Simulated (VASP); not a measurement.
Wanted: the native input for a VASP 6.6.1 run.

```
Task                   : relaxation of cell and atoms
Functional             : PBE
Potentials or basis    : VASP PAW PBE potentials, release 64 (Be, S)
Cutoff                 : 600 eV
k mesh                 : 7 × 7 × 7
Occupations            : gaussian, width 0.2 eV
Spin                   : no spin polarisation
Dipole correction      : no
Further INCAR settings : ALGO = Normal; EDIFF = 1e-07; IBRION = 2; EDIFFG = -0.08; NSW = 36; ISIF = 3
```

The structure of Be2S lies in POSCAR:

```
Be2S
1.0
    1.6500000000      0.9526279400      3.8500000000
   -1.6500000000      0.9526279400      3.8500000000
    0.0000000000     -1.9052558900      3.8500000000
Be S
2 1
Direct
    0.4090000000      0.4090000000      0.4090000000
    0.5910000000      0.5910000000      0.5910000000
    0.0000000000      0.0000000000      0.0000000000
```

These files were run (other wordings do the same):

INCAR

```
ALGO     = Normal         # electronic algorithm
EDIFF    = 1E-7           # SCF threshold, eV
EDIFFG   = -0.08          # ionic threshold
ENCUT    = 600            # plane-wave cutoff, eV
GGA      = PE             # functional
GGA_COMPAT= False        
IBRION   = 2              # ionic algorithm
ISIF     = 3              # what is computed and relaxed
ISMEAR   = 0              # smearing method
LASPH    = True           # aspherical terms in the spheres
LCHARG   = False          # write CHGCAR
LREAL    = False          # projectors in reciprocal space
LWAVE    = False          # write WAVECAR
NELM     = 120            # most SCF steps
NELMIN   = 4            
NSW      = 36             # ionic steps
PREC     = Accurate       # precision mode
SIGMA    = 0.2            # smearing width, eV
```

KPOINTS

```
k-points
0
Gamma
  7 7 7
```

Potentials or basis: VASP PAW PBE potentials, release 64 (Be, S).

Command:

```console
$ cat potpaw_PBE.64/Be/POTCAR potpaw_PBE.64/S/POTCAR > POTCAR
$ mpirun -np 1 vasp_std > vasp.out
```

It gave:

```json
{
  "Relaxed volume": "14.00 Å³/atom",
  "Relaxed cell": "a = 4.921 Å, b = 4.921 Å, c = 4.921 Å, α = 38.77°, β = 38.77°, γ = 38.77°",
  "Space group after relaxing (to 0.1 Å)": "R-3m (No. 166)",
  "Energy gained by relaxing": "194.5 meV/atom",
  "Ionic steps": "8",
  "Pressure after relaxing": "0.1 GPa",
  "Largest force after relaxing": "0.045 eV/Å",
  "Band gap on the k mesh": "0.32 eV (least direct gap 0.55 eV)"
}
```

Caveat: the volume moved by over 15 % at a fixed basis, so the end points are rough; the relaxation stopped at a loose force limit of 0.08 eV/Å, so its end isn't a converged minimum.

Run time: 3.9 min on 1 thread of Intel Xeon 8481C, on a shared host, peak memory 0.21 GiB.
